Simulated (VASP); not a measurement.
InPd: elastic constants with PBE

InPd:

```
CELL_PARAMETERS angstrom
3.27188 0.00000 0.00000
0.00000 3.27188 0.00000
0.00000 0.00000 3.27188
ATOMIC_POSITIONS crystal
In 0.00000 0.00000 0.00000
Pd 0.50000 0.50000 0.50000
```

```
Program                   : VASP 6.6.1
Task                      : elastic constants
Functional                : PBE
Potentials or basis       : VASP PAW PBE potentials, release 64 (In_d, Pd)
Cutoff                    : 600 eV
k mesh                    : 6 × 6 × 6
Occupations               : fermi-dirac, width 0.05 eV
Spin                      : no spin polarisation
Dipole correction         : no
Ions in elastic constants : relaxed
Further INCAR settings    : ALGO = Normal; EDIFF = 1e-08; IBRION = 6; POTIM = 0.015; NSW = 1; ISIF = 3
```

```json
{
  "Elastic constants C11, C12, C44": "166, 119, 34 GPa",
  "Voigt bulk modulus": "134 GPa",
  "Highest phonon frequency at Γ, LO-TO splitting left out": "145 cm⁻¹"
}
```

Phonon frequencies in cm⁻¹ (negative: imaginary):
```csv
q point,frequencies
"(0.000, 0.000, 0.000)",0 0 0 145 145 145
```

Elastic tensor in Voigt notation (GPa, in the Cartesian axes of the cell as first typed):
```
166 119 119   0   0   0
119 166 119   0   0   0
119 119 166   0   0   0
  0   0   0  34   0   0
  0   0   0   0  34   0
  0   0   0   0   0  34
```

Clamped-ion elastic tensor (GPa):
```
166 119 119   0   0   0
119 166 119   0   0   0
119 119 166   0   0   0
  0   0   0  34   0   0
  0   0   0   0  34   0
  0   0   0   0   0  34
```

Wall time 4.6 min on 1 thread of Intel Xeon 6975P-C, with other jobs on the host, peak memory 0.25 GiB.

On the elastic constants: the cell is under a pressure of 4.0 GPa, the mean of the first three numbers on OUTCAR's first "in kB" line. By convention, VASP's IBRION = 6 tables give the curvature of the energy in logarithmic strain, while the moduli and stability follow from the slopes of stress against strain. In a stressed cell the two differ by the pressure in the nine constants of the upper-left block (C11, C12, …, C33). So 4.0 GPa was added to those nine, and the others, such as C44, are unchanged. That makes C11 166 GPa in place of 162, and the Voigt bulk modulus 134 GPa in place of 130.

Caveat: the cell is under stress, which shifts elastic constants.
